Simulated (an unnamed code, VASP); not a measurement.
## Two plane-wave programs on LuSc

```
Lu Sc
1.0
     3.78898    0.00000    0.00000
     0.00000    3.78898    0.00000
     0.00000    0.00000    3.78898
Lu Sc
1 1
Direct
  0.50000 0.50000 0.50000
  0.00000 0.00000 0.00000
```

Change from the starting cell: species swapped into the PrZn type (Pm-3m, No. 221).

Alike in both runs: functional PBE; k mesh 5 × 5 × 5; occupations gaussian, width 0.2 eV; no spin polarisation.

The unnamed code relaxed the structure, and its values are those at the end. VASP's run is a single point on that final structure, the one shown.

```csv
,VASP,unnamed code
version,VASP 6.6.1,unnamed code
potentials or method,"VASP PAW PBE potentials, release 64 (Lu, Sc_sv)","scalar-relativistic, plane waves, PAW"
plane-wave cutoff (eV),600,420
valence electrons in the cell,36,36
```

The unnamed code gave:

| Property | Result |
| --- | --- |
| gap on the k mesh at the Fermi level (eV) | none |
| pressure (GPa) | -0.3 |

**Question.** Which values does VASP return?

**Answer.** gap on the k mesh at the Fermi level (eV): none; pressure (GPa): -0.2.

A gap of «none» marks a metal or a gap that the smearing closes. The functional is the same, so the differences come from potentials, cutoffs and numerics.

Spin-orbit coupling is off throughout.

Time and hardware:

- unnamed code: 4 s of wall time on 1 thread of an Intel Xeon at 2.7 GHz, started by `dft run input.yaml --threads 1 --pin off --max-ram 2560MiB --backend cpu --events-out ev --progress --plain --runs-dir out`.

Each time is that of a single run on a shared host, so it is rough. The unnamed code's time covers its whole relaxation, of 3 steps. The unnamed code was a development build.
